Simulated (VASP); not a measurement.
# Si (P1) in VASP: single point with PBE

Aim: the single point of Si with PBE.

Everything below comes from runs of VASP 6.6.1. Logs are shortened: lines on timing, memory, paths and dates and some standing lists are left out, and cuts for length are marked.

## 1. The cell of the first run

The typed cell holds 64 atoms: a = 10.940 Å, b = 10.940 Å, c = 10.940 Å, α = 90.00°, β = 90.00°, γ = 90.00°.

## 2. Single point, PBE

Contents of INCAR:

```
PREC = Accurate ; ENCUT = 500
EDIFF = 1E-6 ; ISMEAR = 0
SIGMA = 0.01 ; LREAL = Auto
LASPH = T ; NELM = 120
ALGO = Normal ; ISIF = 2
LWAVE = F ; LCHARG = F
GGA = PE ; NBANDS = 166
GGA_COMPAT = F
```

Contents of KPOINTS:

```
Automatic mesh
0
Gamma
  1 1 1
```

Contents of POSCAR:

```
Si
1.0
   10.9400000000      0.0000000000      0.0000000000
    0.0000000000     10.9400000000      0.0000000000
    0.0000000000      0.0000000000     10.9400000000
Si
64
Direct
   -0.0005806166      0.0013014706      0.0011463464
    0.0001305102      0.2430615828      0.2515239190
    0.2493137864      0.0007176058      0.2530478638
    0.2515081310      0.2495735421      0.0013796402
    0.1245097073      0.1300990494      0.1219063674
    0.1304814144      0.3777433595      0.3755101764
    0.3693057395      0.1239148824      0.3764865711
    0.3745920452      0.3755867454      0.1233151819
   -0.0034480801     -0.0033242671      0.4977381794
   -0.0013093300      0.2446408922      0.7535517988
    0.2461297894      0.0042024339      0.7420218498
    0.2459103005      0.2516593852      0.4960117463
    0.1280041722      0.1281110023      0.6239322226
    0.1298817883      0.3763818257      0.8767588505
    0.3745257970      0.1264679397      0.8768107203
    0.3762470956      0.3714926895      0.6234809938
   -0.0016809296      0.5030068711      0.0003740132
    0.0014964227      0.7503906009      0.2531645060
    0.2513637403      0.5015359728      0.2461774897
    0.2494622592      0.7530356583     -0.0006149736
    0.1282307294      0.6308909360      0.1247694227
    0.1286577744      0.8750892129      0.3764869989
    0.3765323658      0.6240687714      0.3776379080
    0.3768301345      0.8762936709      0.1256656505
    0.0024932120      0.5003114972      0.5034891541
   -0.0019893645      0.7500170898      0.7536321211
    0.2507510185      0.5011473340      0.7453421348
    0.2533134442      0.7455516427      0.4984119771
    0.1269186212      0.6202238818      0.6284913777
    0.1253282215      0.8770289087      0.8733075599
    0.3770118244      0.6221165065      0.8739758466
    0.3727914368      0.8729094590      0.6250073542
    0.4986391535     -0.0010716090     -0.0010696714
    0.5004210251      0.2488926279      0.2460118398
    0.7535169611     -0.0000999894      0.2484424796
    0.7472810715      0.2480658138     -0.0005577985
    0.6226920827      0.1234545525      0.1243569606
    0.6209351122      0.3718079179      0.3729653641
    0.8705075108      0.1270823981      0.3745724679
    0.8743236092      0.3761002866      0.1201869033
    0.4981692535      0.0011736630      0.5009192744
    0.5021344508      0.2497028176      0.7498072583
    0.7483846516      0.0006855169      0.7486306378
    0.7527762302      0.2466767471      0.4960505682
    0.6234012396      0.1269767930      0.6234035888
    0.6254866842      0.3718086328      0.8748891276
    0.8730311458      0.1236419114      0.8757834623
    0.8779108644      0.3742920887      0.6247716572
    0.4985640156      0.4953923215     -0.0020503156
    0.4990655839      0.7514031593      0.2493069682
    0.7499815295      0.4996963228      0.2502194771
    0.7481777671      0.7509458216     -0.0008709703
    0.6264285438      0.6269470627      0.1203914942
    0.6278470034      0.8735545650      0.3746164879
    0.8784720464      0.6205868217      0.3788524397
    0.8710452068      0.8795141366      0.1231285299
    0.5024636916      0.5057728671      0.5025447366
    0.5007713692      0.7536331377      0.7526570486
    0.7538016022      0.4972659601      0.7543684052
    0.7501401546      0.7499887723      0.5023644064
    0.6272995575      0.6233945996      0.6272612716
    0.6261429121      0.8709775433      0.8740346306
    0.8716715591      0.6237575454      0.8708207233
    0.8744147700      0.8798579984      0.6276481318
```

Potentials or basis: VASP PAW PBE potentials, release 64 (Si).

The run is started by

```bash
cat potpaw_PBE.64/Si/POTCAR > POTCAR
mpirun -np 1 vasp_gam > vasp.out
```

OUTCAR:

```text
PREC = Accurate
   ENCUT = 500
   EDIFF = 1E-6
   ISMEAR = 0
   LREAL = Auto
   LASPH = T
   NELM = 120
   ISIF = 2
   GGA = PE

 ion  position               nearest neighbor table
   1  0.999  0.001  0.001-  56 2.35  47 2.36   5 2.37  30 2.39
   2  0.000  0.243  0.252-   5 2.32  39 2.33   6 2.46  40 2.47
   3  0.249  0.001  0.253-   7 2.32  22 2.34  24 2.40   5 2.43
   4  0.252  0.250  0.001-   5 2.32  15 2.34   8 2.34  14 2.36
   5  0.125  0.130  0.122-   4 2.32   2 2.32   1 2.37   3 2.43
   6  0.130  0.378  0.376-  12 2.29  19 2.36  25 2.39   2 2.46
[... 56 lines left out ...]
  63  0.872  0.624  0.871-  59 2.28  26 2.34  17 2.38  52 2.39
  64  0.874  0.880  0.628-  43 2.32   9 2.33  60 2.40  26 2.40

  LATTYP: Found a simple cubic cell.
 ALAT       =    10.9400000000

  Lattice vectors:

 A1 = (  10.9400000000,   0.0000000000,   0.0000000000)
 A2 = (   0.0000000000,  10.9400000000,   0.0000000000)
 A3 = (   0.0000000000,   0.0000000000,  10.9400000000)

Analysis of symmetry for initial positions (statically):
=====================================================================
 Subroutine PRICEL returns:
 Original cell was already a primitive cell.

 Routine SETGRP: Setting up the symmetry group for a
 simple cubic supercell.

 Subroutine GETGRP returns: Found  1 space group operations
 (whereof  1 operations were pure point group operations)
 out of a pool of 48 trial point group operations.

The static configuration has the point symmetry C_1 .

Analysis of symmetry for dynamics (positions and initial velocities):
=====================================================================
 Subroutine PRICEL returns:
 Original cell was already a primitive cell.

 Routine SETGRP: Setting up the symmetry group for a
 simple cubic supercell.

 Subroutine GETGRP returns: Found  1 space group operations
 (whereof  1 operations were pure point group operations)
 out of a pool of 48 trial point group operations.

The dynamic configuration has the point symmetry C_1 .

 Subroutine INISYM returns: Found  1 space group operations
 (whereof  1 operations are pure point group operations),
 and found     1 'primitive' translations

----------------------------------------------------------------------------------------

                                     Primitive cell

  volume of cell :    1309.3386

  direct lattice vectors                    reciprocal lattice vectors
    10.940000000  0.000000000  0.000000000     0.091407678  0.000000000  0.000000000
     0.000000000 10.940000000  0.000000000     0.000000000  0.091407678  0.000000000
     0.000000000  0.000000000 10.940000000     0.000000000  0.000000000  0.091407678

  length of vectors
    10.940000000 10.940000000 10.940000000     0.091407678  0.091407678  0.091407678

  position of ions in fractional coordinates (direct lattice)
     0.999419383  0.001301471  0.001146346
     0.000130510  0.243061583  0.251523919
     0.249313786  0.000717606  0.253047864
     0.251508131  0.249573542  0.001379640
     0.124509707  0.130099049  0.121906367
     0.130481414  0.377743360  0.375510176
[... 56 lines left out ...]
     0.871671559  0.623757545  0.870820723
     0.874414770  0.879857998  0.627648132

  ion indices of the primitive-cell ions
   primitive index   ion index
                 1           1
                 2           2
                 3           3
                 4           4
                 5           5
                 6           6
[... 56 lines left out ...]
                63          63
                64          64

----------------------------------------------------------------------------------------

 KPOINTS: Automatic mesh

Automatic generation of k-mesh.
 Grid dimensions read from file:
 generate k-points for:    1    1    1

 Generating k-lattice:

  Cartesian coordinates                     Fractional coordinates (reciprocal lattice)
     0.091407678  0.000000000  0.000000000     1.000000000  0.000000000  0.000000000
     0.000000000  0.091407678  0.000000000     0.000000000  1.000000000  0.000000000
     0.000000000  0.000000000  0.091407678     0.000000000  0.000000000  1.000000000

  Length of vectors
     0.091407678  0.091407678  0.091407678

  Shift w.r.t. Gamma in fractional coordinates (k-lattice)
     0.000000000  0.000000000  0.000000000

 Subroutine IBZKPT returns following result:
 ===========================================

 Found      1 irreducible k-points:

 Following reciprocal coordinates:
            Coordinates               Weight
  0.000000  0.000000  0.000000      1.000000
   k-points           NKPTS =      1   k-points in BZ     NKDIM =      1   number of bands    NBANDS=    166
   number of dos      NEDOS =    301   number of ions     NIONS =     64
   total plane-waves  NPLWV = 512000
   dimension x,y,z NGX =    80 NGY =   80 NGZ =   80
   dimension x,y,z NGXF=   160 NGYF=  160 NGZF=  160
   ions per type =              64
   NGX,Y,Z   is equivalent  to a cutoff of  12.16, 12.16, 12.16 a.u.
   NGXF,Y,Z  is equivalent  to a cutoff of  24.31, 24.31, 24.31 a.u.
 SYSTEM =  unknown system
   PREC   = accura    normal or accurate (medium, high low for compatibility)
   ISTART =      0    job   : 0-new  1-cont  2-samecut
   ICHARG =      2    charge: 1-file 2-atom 10-const
   ISPIN  =      1    spin polarized calculation?
   LNONCOLLINEAR =      F non collinear calculations
   LSORBIT =      F    spin-orbit coupling
   LASPH  =      T    aspherical Exc in radial PAW
   ENCUT  =  500.0 eV  36.75 Ry    6.06 a.u.  19.95 19.95 19.95*2*pi/ulx,y,z
   NELM   =    120;   NELMIN=  2; NELMDL= -5     # of ELM steps
   EDIFF  = 0.1E-05   stopping-criterion for ELM
   LREAL  =      T    real-space projection
   EDIFFG = 0.1E-04   stopping-criterion for IOM
   NSW    =      0    number of steps for IOM
   IBRION =     -1    ionic relax: 0-MD 1-quasi-New 2-CG
   NFREE  =      0    steps in history (QN), initial steepest desc. (CG)
   ISIF   =      2    stress and relaxation
   ISYM   =      2    0-nonsym 1-usesym 2-fastsym
   POTIM  = 0.5000    time-step for ionic-motion
   TEBEG  =    0.0;   TEEND  =   0.0 temperature during run
   PSTRESS=    0.0 pullay stress
   NELECT =     256.0000    total number of electrons
   NUPDOWN=      -1.0000    fix difference up-down
   EMIN   =  10.00;   EMAX   =-10.00  energy-range for DOS
   EFERMI =   0.00;   METHOD = LEGACY
   ISMEAR =     0;   SIGMA  =   0.01  broadening in eV -4-tet -1-fermi 0-gaus
   EFERMI_NEDOS =   21; number of points for ismear=-14 and -15
   IALGO  =     38    algorithm
   IMIX   =      4    mixing-type and parameters
     AMIX     =   0.40;   BMIX     =  1.00
     AMIX_MAG =   1.60;   BMIX_MAG =  1.00
  volume/ion in A,a.u.               =      20.46       138.06
  Fermi-wavevector in a.u.,A,eV,Ry     =   0.950176  1.795573 12.283814  0.902835
  Thomas-Fermi vector in A             =   2.078528
   LORBIT       =      0    0 simple, 1 ext, 2 COOP (PROOUT), +10 PAW based schemes
   GGA     = PE    functional components
   LHFCALC =     F    Hartree Fock is set to
   AEXX    =    0.0000 exact exchange contribution
   IVDW    =     0    specifies the selected vdW correction
   LEPSILON=     F    determine dielectric tensor
   LRPA    =     F    only Hartree local field effects (RPA)
 non-spin polarized calculation
 Gauss-broadening in eV      SIGMA  =   0.01
  energy-cutoff  :      500.00
  volume of cell :     1309.34
 maximum number of plane-waves:     16566
 NGX is ok and might be reduce to    80

 number of electron     255.9999999 magnetization

 Free energy of the ion-electron system (eV)
  ---------------------------------------------------
  ext. energy  EPLUGINS =         0.00000000
  ---------------------------------------------------
  free energy    TOTEN  =      -339.55286256 eV

  energy without entropy =     -339.55286256  energy(sigma->0) =     -339.55286256

 E-fermi :   5.7725     XC(G=0):  -9.2955

 val. band max:        5.7027354083   @ k =   0.0000   0.0000   0.0000
 cond. band min:       6.3129877840   @ k =   0.0000   0.0000   0.0000
 fundamental gap:      0.6102523757
 Fermi energy:         5.7725496849

 k-point     1 :       0.0000    0.0000    0.0000
  band No.  band energies     occupation
      1      -6.1727      2.00000
      2      -5.1887      2.00000
      3      -5.1527      2.00000
      4      -5.1306      2.00000
      5      -5.0932      2.00000
      6      -5.0563      2.00000
[... 132 lines left out ...]
    139       6.8100      0.00000
    140       6.8357      0.00000
 [bands above 140 left out]

------------------------ aborting loop because EDIFF is reached ----------------------------------------

  FORCE on cell =-STRESS in cart. coord.  units (eV):
  Direction    XX          YY          ZZ          XY          YZ          ZX
  --------------------------------------------------------------------------------------
  -------------------------------------------------------------------------------------
  Total        7.2163211      7.1076358      7.3584537     -0.1495838     -1.1430840     -0.3932906
  in kB        8.8302798      8.6972866      9.0042010     -0.1830388     -1.3987393     -0.4812515
  external PRESSURE =       8.8439225 kB  Pullay stress =       0.0000000 kB

 VOLUME and BASIS-vectors are now :
 -----------------------------------------------------------------------------
  energy-cutoff  :      500.00
  volume of cell :     1309.34
      direct lattice vectors                 reciprocal lattice vectors
    10.940000000  0.000000000  0.000000000     0.091407678  0.000000000  0.000000000
     0.000000000 10.940000000  0.000000000     0.000000000  0.091407678  0.000000000
     0.000000000  0.000000000 10.940000000     0.000000000  0.000000000  0.091407678

 POSITION                                       TOTAL-FORCE (eV/Angst)
 -----------------------------------------------------------------------------------
     10.93365      0.01424      0.01254         0.138020     -0.002014     -0.264287
      0.00143      2.65909      2.75167        -0.043178      1.412671     -0.163286
      2.72749      0.00785      2.76834        -0.138739      0.047066     -0.801689
      2.75150      2.73033      0.01509         0.012608      0.378645     -0.223413
      1.36214      1.42328      1.33366         0.121865     -0.925288      0.518527
      1.42747      4.13251      4.10808        -1.008237     -0.016262     -0.593656
[... 56 lines left out ...]
      9.53609      6.82391      9.52678         0.448385      0.409586      0.946197
      9.56610      9.62565      6.86647         0.040743     -0.771390     -0.187311
 -----------------------------------------------------------------------------------
    total drift:                               -0.021156      0.009672      0.017601

  FREE ENERGIE OF THE ION-ELECTRON SYSTEM (eV)
  ---------------------------------------------------
  free  energy   TOTEN  =      -339.5528625595 eV

  energy  without entropy=     -339.5528625595  energy(sigma->0) =     -339.55286256
```

Wall time 5.4 min (1 thread of Intel Xeon (Emerald Rapids), shared host); peak memory 0.91 GiB.

Results:

- Free energy: -339.5529 eV
- Pressure: 0.9 GPa
- Largest force: 1.423 eV/Å
- Band gap on the k mesh: 0.61 eV

Forces on the atoms (eV/Å):
```
Si   0.138 -0.002 -0.264
Si  -0.043  1.413 -0.163
Si  -0.139  0.047 -0.802
Si   0.013  0.379 -0.223
Si   0.122 -0.925  0.519
Si  -1.008 -0.016 -0.594
Si   0.728  0.317 -0.232
Si   0.120 -0.223  0.204
Si   0.531  0.714  0.209
Si   0.494  0.731 -0.172
Si   0.724 -0.497  0.980
Si   0.756 -0.047  0.535
Si  -1.231 -0.084 -0.573
Si  -0.647 -0.025 -0.234
Si  -0.042 -0.361 -0.571
Si  -0.032  0.443 -0.181
Si   0.539  0.055 -0.212
Si  -0.289  0.186 -0.254
Si   0.136  0.138  0.342
Si   0.549 -0.077 -0.266
Si  -0.614 -0.364 -0.013
Si  -0.393 -0.254  0.056
Si   0.134 -0.026 -0.734
Si  -0.446  0.054  0.065
Si   0.205 -0.377 -0.202
Si   0.274  0.051 -0.542
Si   0.540 -0.721  0.701
Si  -0.554  0.231  0.492
Si  -0.445  1.116 -0.422
Si  -0.131  0.178  0.042
Si  -0.329  0.440  0.026
Si   0.242  0.235 -0.056
Si   0.252 -0.071 -0.135
Si  -0.666 -0.145  0.476
Si  -0.882  0.253  0.240
Si   0.214  0.037  0.114
Si   0.303 -0.179 -0.045
Si   0.473  0.483  0.243
Si   0.820 -0.924 -0.228
Si   0.072 -0.417  0.734
Si   0.066 -0.320 -0.206
Si  -0.335 -0.024  0.064
Si  -0.218  0.138  0.237
Si  -0.748  0.929  0.662
Si   0.274 -0.247 -0.047
Si   0.017  0.197 -0.015
Si  -0.144 -0.177  0.086
Si  -0.131 -0.421  0.146
Si   0.421  0.447  0.053
Si   0.322 -0.303  0.065
Si  -0.042 -0.067 -0.146
Si   0.458 -0.121 -0.183
Si  -0.464 -0.431  0.590
Si  -0.270  0.293  0.025
Si  -0.391  0.514 -0.248
Si   0.807 -0.843  0.162
Si  -0.131 -1.087 -0.165
Si  -0.210 -0.776 -0.426
Si  -0.633 -0.291 -0.828
Si   0.362 -0.122 -0.007
Si   0.106  0.417  0.422
Si  -0.094  0.892  0.141
Si   0.448  0.410  0.946
Si   0.041 -0.771 -0.187
```

Caveat: the k points lie up to 0.57 Å⁻¹ apart; forces of over 1 eV/Å act on the atoms, so gaps and moduli don't describe the material at rest. A k mesh can miss the band edges.
